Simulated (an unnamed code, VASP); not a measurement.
**Si4PI in VASP and in the unnamed code**

```
CELL_PARAMETERS angstrom
5.55173 0.00000 0.00000
-2.77587 4.80794 0.00000
0.00000 0.00000 4.22368
ATOMIC_POSITIONS crystal
Si 0.66667 0.33333 0.00000
Si 0.02769 0.51385 0.50000
Si 0.48615 0.51385 0.50000
Si 0.48615 0.97231 0.50000
P 0.33333 0.66667 0.00000
I 0.00000 0.00000 0.00000
```

Change from the starting cell: species swapped into the TmAlNi4 type (P-6m2, No. 187).

Alike in both runs: task relaxation of cell and atoms; functional PBE; k mesh 12 × 12 × 10; occupations gaussian, width 0.1 eV; no spin polarisation.

|  | VASP | unnamed code |
| --- | --- | --- |
| version | VASP 6.6.1 | unnamed code |
| potentials or method | VASP PAW PBE potentials, release 64 (Si, P, I) | scalar-relativistic, plane waves, PAW |
| plane-wave cutoff (eV) | 600 | 420 |
| valence electrons in the cell | 28 | 38 |

```tsv
	VASP	unnamed code	unnamed code less VASP
gap on the k mesh at the Fermi level, each at its own relaxed structure (eV)	none	none	-
relaxed volume (Å³/atom)	19.23	19.23	+0.005
relaxed length of the cell vector where the two differ most in proportion (Å)	3.448	3.450	+0.0024
```

A gap of «none» marks a metal or a gap that the smearing closes. VASP's potentials hold 28 valence electrons a cell and the unnamed code's 38, so a difference there can come from the potentials and not from the codes.

Spin-orbit coupling is off throughout.

Run times:

|  | VASP | unnamed code |
| --- | --- | --- |
| wall time | not given | 21 min |
| run on | 1 core | 1 thread |
| processor | Intel Xeon Platinum 8259CL (Skylake/Cascade Lake) | Arm Neoverse N1 |
| launch command | `mpirun -np 1 vasp_std > vasp.out` | `dft run input.yaml --threads 1 --pin off --max-ram 2560MiB --backend cpu --events-out ev --progress --plain --runs-dir out` |

Each run was timed once on a shared host, so it is rough. The unnamed code's time covers its whole relaxation, of 17 steps. The unnamed code was a development build.
